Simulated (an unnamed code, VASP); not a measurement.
**EuNi3 in VASP and in the unnamed code**

```xyz
4
Lattice="3.8196 0.0000 0.0000 0.0000 3.8196 0.0000 0.0000 0.0000 3.7814" Properties=species:S:1:pos:R:3 pbc="T T T"
Eu    0.0000    0.0000    0.0000
Ni    0.0000    1.9098    1.8907
Ni    1.9098    1.9098    0.0000
Ni    1.9098    0.0000    1.8907
```

Change from the starting cell: strain e3 = -0.01, atoms carried along.

Alike in both runs: task single point; functional PBEsol; k mesh 8 × 8 × 8; occupations gaussian, width 0.05 eV; collinear spin.

```csv
,VASP,unnamed code
version,VASP 6.6.1,unnamed code
potentials or method,"VASP PAW PBE potentials, release 64 (Eu, Ni)","scalar-relativistic, plane waves, PAW"
plane-wave cutoff (eV),520,420
valence electrons in the cell,47,71
```

The unnamed code gave:

| Quantity | Value |
| --- | --- |
| gap on the k mesh at the Fermi level (eV) | none |
| pressure (GPa) | 1.3 |
| traceless stress, the component that is largest in VASP (GPa) | 0.44 |
| net moment per atom (μB) | 1.45 |
| size of the moment on the site where the two differ most (μB) | 0.25 |

Question: What did VASP give for the same quantities?

Answer: gap on the k mesh at the Fermi level (eV): none; pressure (GPa): 1.6; traceless stress, the component that is largest in VASP (GPa): 0.44; net moment per atom (μB): 1.46; size of the moment on the site where the two differ most (μB): 0.24.

VASP's potentials were made for PBE, not for PBEsol. Site moments also hang on the region over which each program counts them. A gap of «none» marks a metal or a gap that the smearing closes. VASP's potentials hold 47 valence electrons a cell and the unnamed code's 71, so a difference there can come from the potentials and not from the codes.

Neither program's run includes spin-orbit coupling.
